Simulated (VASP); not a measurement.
# BP (P6_3/mmc) in VASP: a series of runs

BP is run at these levels: PBE; tasks: single point, relaxation of cell and atoms.

Everything below comes from runs of VASP 6.6.1. Logs are shortened: lines on timing, memory, paths and dates and some standing lists are left out, and cuts for length are marked.

### 1 The cell of the first run

The structure is hexagonal, space group P6_3/mmc (No. 194). The conventional cell has a = 2.897 Å, b = 2.897 Å, c = 6.257 Å, α = 90.00°, β = 90.00°, γ = 120.00°. B (site symmetry -3m) has 6 P at 2.29 Å and 6 B at 2.90 Å within 3.0 Å. P (site symmetry -6m2) has 6 B at 2.29 Å and 6 P at 2.90 Å within 3.0 Å.

### 2 Single point, PBE (atoms taken out)

INCAR reads:

```
  PREC = Accurate
  ENCUT = 500
  EDIFF = 1E-6
  ISMEAR = 0
  SIGMA = 0.1
  LREAL = F
  LASPH = T
  NELM = 120
  ALGO = Normal
  ISIF = 2
  LWAVE = F
  LCHARG = F
  GGA = PE
  NBANDS = 16
  GGA_COMPAT = F
```

KPOINTS reads:

```
regular mesh
0
Gamma
  6 6 4
```

POSCAR reads:

```
BP
1.0
    2.8965408200      0.0000000000      0.0000000000
   -1.4482704100      2.5084779300      0.0000000000
    0.0000000000      0.0000000000      6.2565281700
B P
2 2
Direct
    0.0000000000      0.0000000000      0.0000000000
    0.0000000000      0.0000000000      0.5000000000
    0.3333333300      0.6666666700      0.2500000000
    0.6666666700      0.3333333300      0.7500000000
```

Potentials or basis: VASP PAW PBE potentials, release 64 (B, P).

Launch:

```console
$ cat potpaw_PBE.64/B/POTCAR potpaw_PBE.64/P/POTCAR > POTCAR
$ mpirun -np 1 vasp_std > vasp.out
```

OUTCAR:

```text
PREC = Accurate
   ENCUT = 500
   EDIFF = 1E-6
   ISMEAR = 0
   LREAL = F
   LASPH = T
   NELM = 120
   ISIF = 2
   GGA = PE

 ion  position               nearest neighbor table
   1  0.000  0.000  0.000-   3 2.29   4 2.29   3 2.29   4 2.29   4 2.29   3 2.29
   2  0.000  0.000  0.500-   3 2.29   4 2.29   3 2.29   4 2.29   4 2.29   3 2.29
   3  0.333  0.667  0.250-   1 2.29   2 2.29   1 2.29   2 2.29   1 2.29   2 2.29
   4  0.667  0.333  0.750-   1 2.29   2 2.29   1 2.29   2 2.29   1 2.29   2 2.29

  LATTYP: Found a hexagonal cell.
 ALAT       =     2.8965408200
 C/A-ratio  =     2.1599999996

  Lattice vectors:

 A1 = (   2.8965408200,   0.0000000000,   0.0000000000)
 A2 = (  -1.4482704100,   2.5084779300,   0.0000000000)
 A3 = (   0.0000000000,   0.0000000000,   6.2565281700)

Analysis of symmetry for initial positions (statically):
=====================================================================
 Subroutine PRICEL returns:
 Original cell was already a primitive cell.

 Routine SETGRP: Setting up the symmetry group for a
 hexagonal supercell.

 Subroutine GETGRP returns: Found 24 space group operations
 (whereof 12 operations were pure point group operations)
 out of a pool of 24 trial point group operations.

The static configuration has the point symmetry D_3d.
 The point group associated with its full space group is D_6h.

Analysis of symmetry for dynamics (positions and initial velocities):
=====================================================================
 Subroutine PRICEL returns:
 Original cell was already a primitive cell.

 Routine SETGRP: Setting up the symmetry group for a
 hexagonal supercell.

 Subroutine GETGRP returns: Found 24 space group operations
 (whereof 12 operations were pure point group operations)
 out of a pool of 24 trial point group operations.

The dynamic configuration has the point symmetry D_3d.
 The point group associated with its full space group is D_6h.

 Subroutine INISYM returns: Found 24 space group operations
 (whereof 12 operations are pure point group operations),
 and found     1 'primitive' translations

----------------------------------------------------------------------------------------

                                     Primitive cell
[... 89 lines left out ...]
   ENCUT  =  500.0 eV  36.75 Ry    6.06 a.u.   5.28  5.28 11.41*2*pi/ulx,y,z
   NELM   =    120;   NELMIN=  2; NELMDL= -5     # of ELM steps
   EDIFF  = 0.1E-05   stopping-criterion for ELM
   LREAL  =      F    real-space projection
   EDIFFG = 0.1E-04   stopping-criterion for IOM
   NSW    =      0    number of steps for IOM
   IBRION =     -1    ionic relax: 0-MD 1-quasi-New 2-CG
   NFREE  =      0    steps in history (QN), initial steepest desc. (CG)
   ISIF   =      2    stress and relaxation
   ISYM   =      2    0-nonsym 1-usesym 2-fastsym
   POTIM  = 0.5000    time-step for ionic-motion
   TEBEG  =    0.0;   TEEND  =   0.0 temperature during run
   PSTRESS=    0.0 pullay stress
   NELECT =      16.0000    total number of electrons
   NUPDOWN=      -1.0000    fix difference up-down
   EMIN   =  10.00;   EMAX   =-10.00  energy-range for DOS
   EFERMI =   0.00;   METHOD = LEGACY
   ISMEAR =     0;   SIGMA  =   0.10  broadening in eV -4-tet -1-fermi 0-gaus
   EFERMI_NEDOS =   21; number of points for ismear=-14 and -15
   IALGO  =     38    algorithm
   IMIX   =      4    mixing-type and parameters
     AMIX     =   0.40;   BMIX     =  1.00
     AMIX_MAG =   1.60;   BMIX_MAG =  1.00
  volume/ion in A,a.u.               =      11.36        76.69
  Fermi-wavevector in a.u.,A,eV,Ry     =   1.155865  2.184268 18.177703  1.336023
  Thomas-Fermi vector in A             =   2.292490
   LORBIT       =      0    0 simple, 1 ext, 2 COOP (PROOUT), +10 PAW based schemes
   GGA     = PE    functional components
   LHFCALC =     F    Hartree Fock is set to
   AEXX    =    0.0000 exact exchange contribution
   IVDW    =     0    specifies the selected vdW correction
   LEPSILON=     F    determine dielectric tensor
   LRPA    =     F    only Hartree local field effects (RPA)
 non-spin polarized calculation
 Gauss-broadening in eV      SIGMA  =   0.10
  energy-cutoff  :      500.00
  volume of cell :       45.46
 maximum number of plane-waves:      1173
 NGX is ok and might be reduce to    24

 number of electron      16.0000001 magnetization

 Free energy of the ion-electron system (eV)
  ---------------------------------------------------
  ext. energy  EPLUGINS =         0.00000000
  ---------------------------------------------------
  free energy    TOTEN  =       -19.95550391 eV

  energy without entropy =      -19.94888545  energy(sigma->0) =      -19.95219468

 E-fermi :   8.1204     XC(G=0): -11.4789

 val. band max:        8.1133533895   @ k =   0.1667   0.1667   0.0000
 cond. band min:       8.1764630193   @ k =   0.0000   0.0000   0.0000
 fundamental gap:      0.0631096298
 Fermi energy:         8.1203735823

 k-point     1 :       0.0000    0.0000    0.0000
  band No.  band energies     occupation
      1      -7.5615      2.00000
      2      -5.2908      2.00000
      3      -2.6401      2.00000
      4       4.4009      2.00000
      5       8.1765      0.42765
      6      10.0598      0.00000
[... 376 lines left out ...]
      3       0.4841      2.00000
      4       0.4841      2.00000
      5       1.8904      2.00000
      6       1.8904      2.00000
[... 8 lines left out ...]
     15      17.5509      0.00000
     16      17.5509      0.00000

------------------------ aborting loop because EDIFF is reached ----------------------------------------

  FORCE on cell =-STRESS in cart. coord.  units (eV):
  Direction    XX          YY          ZZ          XY          YZ          ZX
  --------------------------------------------------------------------------------------
  -------------------------------------------------------------------------------------
  Total       -0.4546591     -0.4546591    -11.9345491      0.0000000      0.0000000      0.0000000
  in kB      -16.0240803    -16.0240803   -420.6232335      0.0000000      0.0000000      0.0000000
  external PRESSURE =    -150.8904647 kB  Pullay stress =       0.0000000 kB

 VOLUME and BASIS-vectors are now :
 -----------------------------------------------------------------------------
  energy-cutoff  :      500.00
  volume of cell :       45.46
      direct lattice vectors                 reciprocal lattice vectors
     2.896540820  0.000000000  0.000000000     0.345239395  0.199324058  0.000000000
    -1.448270410  2.508477930  0.000000000     0.000000000  0.398648116  0.000000000
     0.000000000  0.000000000  6.256528170     0.000000000  0.000000000  0.159833053

 POSITION                                       TOTAL-FORCE (eV/Angst)
 -----------------------------------------------------------------------------------
      0.00000      0.00000      0.00000         0.000000      0.000000      0.000000
      0.00000      0.00000      3.12826         0.000000      0.000000      0.000000
     -0.00000      1.67232      1.56413         0.000000     -0.000000      0.000000
      1.44827      0.83616      4.69240        -0.000000      0.000000      0.000000
 -----------------------------------------------------------------------------------
    total drift:                               -0.000000     -0.000000     -0.000000

  FREE ENERGIE OF THE ION-ELECTRON SYSTEM (eV)
  ---------------------------------------------------
  free  energy   TOTEN  =       -19.9555039138 eV

  energy  without entropy=      -19.9488854500  energy(sigma->0) =      -19.95219468
```

OSZICAR:

```text
N       E                     dE             d eps       ncg     rms          rms(c)
DAV:   1     0.276706561918E+02    0.27671E+02   -0.68380E+03   672   0.875E+02
DAV:   2    -0.185427133266E+02   -0.46213E+02   -0.43160E+02   928   0.138E+02
DAV:   3    -0.201324433862E+02   -0.15897E+01   -0.15786E+01   888   0.240E+01
DAV:   4    -0.201423740568E+02   -0.99307E-02   -0.99279E-02   840   0.215E+00
DAV:   5    -0.201424568047E+02   -0.82748E-04   -0.82747E-04   896   0.187E-01    0.691E+00
DAV:   6    -0.199607775336E+02    0.18168E+00   -0.27989E-01   808   0.293E+00    0.392E+00
DAV:   7    -0.199564396933E+02    0.43378E-02   -0.66575E-02   912   0.144E+00    0.952E-01
DAV:   8    -0.199554030655E+02    0.10366E-02   -0.35698E-03   848   0.383E-01    0.189E-01
DAV:   9    -0.199554957067E+02   -0.92641E-04   -0.43412E-04   816   0.138E-01    0.776E-02
DAV:  10    -0.199555031310E+02   -0.74242E-05   -0.26198E-05   896   0.340E-02    0.136E-02
DAV:  11    -0.199555043686E+02   -0.12376E-05   -0.36462E-06   776   0.124E-02    0.749E-03
DAV:  12    -0.199555039138E+02    0.45484E-06   -0.40562E-07   400   0.404E-03
   1 F= -.19955504E+02 E0= -.19952195E+02  d E =-.661846E-02
```

Run time: 20 s. Hardware: 1 thread of Intel Xeon 8259CL, shared host; peak memory 0.16 GiB.

Results:

```yaml
Free_energy: -19.9555 eV
Pressure: -15.1 GPa
Band_gap_on_the_k_mesh: zero (bands 8 and 9 overlap by 7.92 eV)
```

Stress tensor (GPa, compression positive):
```
 -1.60   0.00   0.00
  0.00  -1.60   0.00
  0.00   0.00 -42.06
```

Caveat: the k points lie up to 0.42 Å⁻¹ apart, too coarse for converged energies and pressures of a metal; the cell differs from its parent crystal (atoms taken out).

### 3 Single point, PBE (atoms taken out)

INCAR reads:

```
SYSTEM = BP
PREC     = Accurate       ! precision mode
ENCUT    = 500            ! plane-wave cutoff, eV
EDIFF    = 1E-6           ! SCF threshold, eV
ISMEAR   = 0              ! smearing method
SIGMA    = 0.1            ! smearing width, eV
LREAL    = .FALSE.        ! projectors in reciprocal space
LASPH    = .TRUE.         ! aspherical terms in the spheres
NELM     = 120            ! most SCF steps
ALGO     = Normal         ! electronic algorithm
ISIF     = 2              ! what is computed and relaxed
LWAVE    = .FALSE.        ! write WAVECAR
LCHARG   = .TRUE.         ! write CHGCAR
GGA      = PE             ! functional
LELF     = .TRUE.         ! ELF
LVHAR    = .TRUE.       
NBANDS   = 16             ! bands
GGA_COMPAT= .FALSE.
```

KPOINTS reads:

```
Automatic mesh
0
G
  18 18 10
  0 0 0
```

POSCAR reads:

```
BP
1.0
    3.0667766352      0.0000000000      0.0000000000
   -1.5333883176      2.6559064739      0.0000000000
    0.0000000000      0.0000000000      5.0788704820
B P
2 2
Direct
    0.0000000000      0.0000000000      0.0000000000
    0.0000000000      0.0000000000      0.5000000000
    0.3333333333      0.6666666667      0.2500000000
    0.6666666667      0.3333333333      0.7500000000
```

Potentials or basis: VASP PAW PBE potentials, release 64 (B, P).

Launch:

```console
$ cat potpaw_PBE.64/B/POTCAR potpaw_PBE.64/P/POTCAR > POTCAR
$ mpirun -np 1 vasp_std > vasp.out
```

Run time: 2.5 min. Hardware: 1 thread of Intel Xeon 8259CL, shared host; peak memory 0.24 GiB.

The run converged. Its results:

```
Free energy            : -21.1073 eV
Pressure               : -0.2 GPa
Band gap on the k mesh : zero (bands 8 and 9 overlap by 5.96 eV)
```

Levels at points of the mesh, in eV from the Fermi level:
| k point | band 6 | band 7 | band 8 | band 9 | band 10 | band 11 |
| --- | --- | --- | --- | --- | --- | --- |
| (0.00, 0.00, 0.00) | 0.18 | 1.12 | 1.12 | 2.89 | 2.89 | 4.50 |
| (0.50, 0.00, 0.00) | -5.88 | -4.24 | 0.62 | 0.96 | 0.99 | 2.79 |
| (0.00, 0.00, 0.50) | -0.14 | -0.14 | -0.14 | 3.67 | 3.67 | 3.67 |
| (0.50, 0.00, 0.50) | -2.97 | -2.16 | -2.16 | -0.47 | -0.47 | 2.84 |

Caveat: the cell differs from its parent crystal (atoms taken out).

### 4 Relaxation of cell and atoms, PBE (atoms taken out)

INCAR reads:

```
SYSTEM = BP
PREC = Accurate
ENCUT = 500
EDIFF = 1E-7
ISMEAR = 0
SIGMA = 0.1
LREAL = .FALSE.
LASPH = .TRUE.
NELM = 120
ALGO = Normal
ISIF = 3
LWAVE = .FALSE.
LCHARG = .FALSE.
GGA = PE
IBRION = 2
NSW = 100
EDIFFG = -0.01
GGA_COMPAT = .FALSE.
NELMIN = 4
```

KPOINTS reads:

```
regular mesh
0
G
  18 18 10
  0 0 0
```

POSCAR reads:

```
BP
1.0
    3.0364372071      0.0000000000      0.0000000000
   -1.5182186035      2.6296317583      0.0000000000
    0.0000000000      0.0000000000      5.1830941959
B P
2 2
Direct
    0.0000000000      0.0000000000      0.0000000000
    0.0000000000      0.0000000000      0.5000000000
    0.3333333333      0.6666666667      0.2500000000
    0.6666666667      0.3333333333      0.7500000000
```

Launch:

```console
$ cat potpaw_PBE.64/B/POTCAR potpaw_PBE.64/P/POTCAR > POTCAR
$ mpirun -np 1 vasp_std > vasp.out
```

Run time: 9.3 min. Hardware: 1 thread of Intel Xeon 8259CL, shared host; peak memory 0.23 GiB.

It converged, with:

- Free energy: -21.1074 eV
- Relaxed volume: 10.33 Å³/atom
- Relaxed cell: a = 3.065 Å, b = 3.065 Å, c = 5.077 Å, α = 90.00°, β = 90.00°, γ = 120.00°
- Space group after relaxing (to 0.1 Å): P6_3/mmc (No. 194)
- Energy gained by relaxing: 2.6 meV/atom
- Ionic steps: 7
- Pressure after relaxing: 0.0 GPa
- Band gap on the k mesh: zero (bands 8 and 9 overlap by 5.97 eV)

The path:
```
step  energy change (eV)  largest force (eV/Å)  pressure (GPa)  volume (Å³)
   1              0.0000                0.0000           -0.59        41.39
   2             -0.0047                0.0000            0.38        41.16
   3             -0.0072                0.0000            1.50        40.89
   4             -0.0097                0.0000            0.76        41.11
   5             -0.0099                0.0000            0.54        41.17
   6             -0.0102                0.0000            0.11        41.28
   7             -0.0102                0.0000            0.01        41.30
```

Final structure:
```
B P
1.0
     3.06502    0.00000    0.00000
    -1.53251    2.65438    0.00000
     0.00000    0.00000    5.07657
B P
2 2
Direct
  0.00000 0.00000 0.00000
  0.00000 0.00000 0.50000
  0.33333 0.66667 0.25000
  0.66667 0.33333 0.75000
```

Levels at points of the mesh, in eV from the Fermi level:
```tsv
k point	band 4	band 5	band 6	band 7	band 8	band 9	band 10	band 11	band 12
(0.00, 0.00, 0.00)	-1.13	-1.13	0.18	1.12	1.12	2.89	2.89	4.51	4.61
(0.50, 0.00, 0.00)	-7.36	-6.69	-5.89	-4.25	0.62	0.96	0.98	2.80	3.89
(0.00, 0.00, 0.50)	-5.43	-0.14	-0.14	-0.14	-0.14	3.67	3.67	3.67	3.67
(0.50, 0.00, 0.50)	-9.97	-2.97	-2.97	-2.17	-2.17	-0.47	-0.47	2.84	2.84
```

Caveat: the cell differs from its parent crystal (atoms taken out).

### 5 Summary

| task | cell | k mesh | gap on the mesh (eV) | pressure (GPa) |
| --- | --- | --- | --- | --- |
| single point | a = 2.897, b = 2.897, c = 6.257 Å, angles 90.0, 90.0, 120.0°, 4 atoms | 6 × 6 × 4 | none | -15.1 |
| single point | a = 3.067, b = 3.067, c = 5.079 Å, angles 90.0, 90.0, 120.0°, 4 atoms | 18 × 18 × 10 | none | -0.2 |
| relaxation of cell and atoms | relaxed from a = 3.036, b = 3.036, c = 5.183 Å, angles 90.0, 90.0, 120.0°, 4 atoms | 18 × 18 × 10 | none | 0.0 |

Alike in all rows: level PBE; potentials or basis VASP PAW PBE potentials, release 64 (B, P); no spin polarisation; cutoff (eV) 500; smearing gaussian 0.1 eV.

Caveats: some runs use coarse meshes.

Absolute energies hang on the potentials; compare differences alone.

The gap in the log of VASP goes by the Fermi energy; the results here count the filled bands.